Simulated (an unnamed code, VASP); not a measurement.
## Al3Si2I: VASP beside the unnamed code

```
Al Si I
1.0
     2.10621    1.21602    8.74816
    -2.10621    1.21602    8.74816
     0.00000   -2.43204    8.74816
Al Si I
3 2 1
Direct
  0.26344 0.26344 0.26344
  0.73656 0.73656 0.73656
  0.00000 0.00000 0.00000
  0.37365 0.37365 0.37365
  0.62635 0.62635 0.62635
  0.50000 0.50000 0.50000
```

Alike in both runs: functional PBE; k mesh 3 × 3 × 3; occupations gaussian, width 0.15 eV; no spin polarisation.

The unnamed code relaxed the structure, and its values are those at the end. VASP's run is a single point on that final structure, the one shown.

|  | VASP | unnamed code |
| --- | --- | --- |
| version | VASP 6.6.1 | unnamed code |
| potentials or method | VASP PAW PBE potentials, release 64 (Al, Si, I) | scalar-relativistic, plane waves, PAW |
| plane-wave cutoff (eV) | 500 | 420 |
| valence electrons in the cell | 24 | 34 |

```tsv
	VASP	unnamed code	unnamed code less VASP
gap on the k mesh at the Fermi level (eV)	0.07	0.07	+0.002
least direct gap on the mesh (eV)	0.78	0.78	+0.003
pressure (GPa)	0.1	0.1	+0.03
rms of the force components (eV/Å)	0.010	0.009	-0.0007
```

VASP's potentials hold 24 valence electrons a cell and the unnamed code's 34, so a difference there can come from the potentials and not from the codes.

The k mesh is coarse, so the values compare programs but aren't converged. Spin-orbit coupling is off throughout.

Run times:

|  | VASP | unnamed code |
| --- | --- | --- |
| wall time | not given | 14 s |
| run on | 1 core | 1 thread |
| processor | Intel Xeon 8259CL | Arm Neoverse V2 |
| launch command | `mpirun -np 1 vasp_std > vasp.out` | `dft run input.yaml --threads 1 --pin off --max-ram 2560MiB --backend cpu --events-out ev --progress --plain --runs-dir out` |

Each run was timed once on a shared host, so it is rough. The unnamed code's time covers its whole relaxation, of 9 steps. The unnamed code was a development build.
